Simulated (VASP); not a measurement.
Wanted: the native input for a VASP 6.6.1 run.

```yaml
Task: single point
Functional: PBE
Potentials_or_basis: VASP PAW PBE potentials, release 64 (O, F, Li_sv)
Cutoff: 750 eV
k_mesh: 4 × 4 × 4
Occupations: gaussian, width 0.05 eV
Spin: no spin polarisation
Dipole_correction: no
Further_INCAR_settings: ALGO = Normal; EDIFF = 1e-06; NBANDS = 19
```

The structure of Li3OF lies in POSCAR:

```
Li3OF
1.0
    4.0343850464      0.0000000000      0.0000000000
    0.0000000000      4.0343850464      0.0000000000
    0.0000000000      0.0000000000      4.0343850464
O F Li
1 1 3
Direct
    0.0000000000      0.0000000000      0.0000000000
    0.5000000000      0.5000000000      0.5000000000
    0.5000000000      0.5000000000      0.0000000000
    0.5000000000      0.0000000000      0.5000000000
    0.0000000000      0.5000000000      0.5000000000
```

These files were run (other wordings do the same):

INCAR

```
  PREC = Accurate
  ENCUT = 750
  EDIFF = 1E-6
  ISMEAR = 0
  SIGMA = 0.05
  LREAL = F
  LASPH = T
  NELM = 120
  ALGO = Normal
  ISIF = 2
  LWAVE = F
  LCHARG = F
  GGA = PE
  NBANDS = 19
  GGA_COMPAT = F
```

KPOINTS

```
regular mesh
0
Gamma
  4 4 4
```

Potentials or basis: VASP PAW PBE potentials, release 64 (O, F, Li_sv).

Launch:

```bash
$ cat potpaw_PBE.64/O/POTCAR potpaw_PBE.64/F/POTCAR potpaw_PBE.64/Li_sv/POTCAR > POTCAR
$ mpirun -np 1 vasp_std > vasp.out
```

It gave:

* Pressure: -12.0 GPa
* Band gap on the k mesh: 1.61 eV (least direct gap 1.83 eV)

Caveat: the cell stands under tension.

It took 16 s on 1 thread of Intel Xeon 8481C, on a shared host, peak memory 0.21 GiB.
